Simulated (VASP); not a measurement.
## BiTe: single point with PBE

The system is BiTe.

```
Bi Te
1.0
     4.19494    0.00000    0.00000
    -2.09747    3.63292    0.00000
     0.00000    0.00000    8.71230
Bi Te
2 2
Direct
  0.33333 0.66667 0.25000
  0.66667 0.33333 0.75000
  0.00000 0.00000 0.00000
  0.00000 0.00000 0.50000
```

| Item | Value |
| --- | --- |
| Program | VASP 6.6.1 |
| Task | single point |
| Functional | PBE |
| Potentials or basis | VASP PAW PBE potentials, release 64 (Bi_d, Te) |
| Cutoff | 520 eV |
| k mesh | 8 × 8 × 6 |
| Occupations | gaussian, width 0.05 eV |
| Spin | no spin polarisation |

```json
{"Pressure": "0.0 GPa", "Band gap on the k mesh": "zero (bands 21 and 22 overlap by 2.59 eV)"}
```

Levels at points of the mesh, in eV from the Fermi level:
```
           k point  band 17  band 18  band 19  band 20  band 21  band 22  band 23  band 24  band 25  band 26
(0.00, 0.00, 0.00)    -1.60    -0.98    -0.75    -0.75     0.48     0.50     0.50     2.10     2.10     3.36
(0.50, 0.00, 0.00)    -3.05    -1.94    -1.76    -1.75    -1.49    -0.78    -0.31     2.26     3.06     3.10
(0.00, 0.00, 0.50)    -1.28    -1.28    -1.28    -1.28     1.35     1.35     1.35     1.35     2.05     2.05
(0.50, 0.00, 0.50)    -3.73    -3.73    -2.54    -2.54     0.67     0.67     1.48     1.48     1.80     1.80
```

Wall time 2.4 min on 1 thread of Intel(R) Xeon(R) Platinum 8559C (Emerald Rapids), on a shared host, peak memory 0.32 GiB.

Caveat: spin-orbit coupling is left out, which moves the levels of the heavy elements.
